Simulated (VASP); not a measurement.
## GaCo: single point with LDA

GaCo:

```
Ga Co
1.0
     2.88310    0.00000    0.00000
     0.00000    2.88310    0.00000
     0.00000    0.00000    2.88310
Ga Co
1 1
Direct
  0.50000 0.50000 0.50000
  0.00000 0.00000 0.00000
```

```json
{"Program": "VASP 6.6.1", "Task": "single point", "Functional": "LDA", "Potentials or basis": "VASP PAW LDA potentials, release 64 (Ga_d, Co)", "Cutoff": "600 eV", "k mesh": "12 × 12 × 12", "Occupations": "gaussian, width 0.05 eV", "Spin": "no spin polarisation"}
```

```json
{
 "Pressure": "-13.8 GPa",
 "Band gap on the k mesh": "zero (bands 11 and 12 overlap by 1.56 eV)"
}
```

Levels at points of the mesh, in eV from the Fermi level:
```
           k point  band 9  band 10  band 11  band 12  band 13  band 14
(0.00, 0.00, 0.00)   -0.72    -0.72    -0.72     5.14     5.14     5.14
(0.50, 0.00, 0.00)   -1.73    -1.73    -0.71     0.07    10.51    10.51
(0.50, 0.50, 0.00)   -2.46    -1.20    -1.20    -0.28     2.21     3.15
(0.50, 0.50, 0.50)   -0.24    -0.24     0.47     3.91     3.91     3.91
```

It took 41 s on 1 thread of Intel Xeon 8481C, with other jobs on the host, peak memory 0.16 GiB.

Caveat: the cell stands under tension; the run has no spin polarisation. Spin polarisation is off, so any magnetic state and its effect on volume and gap are missing.
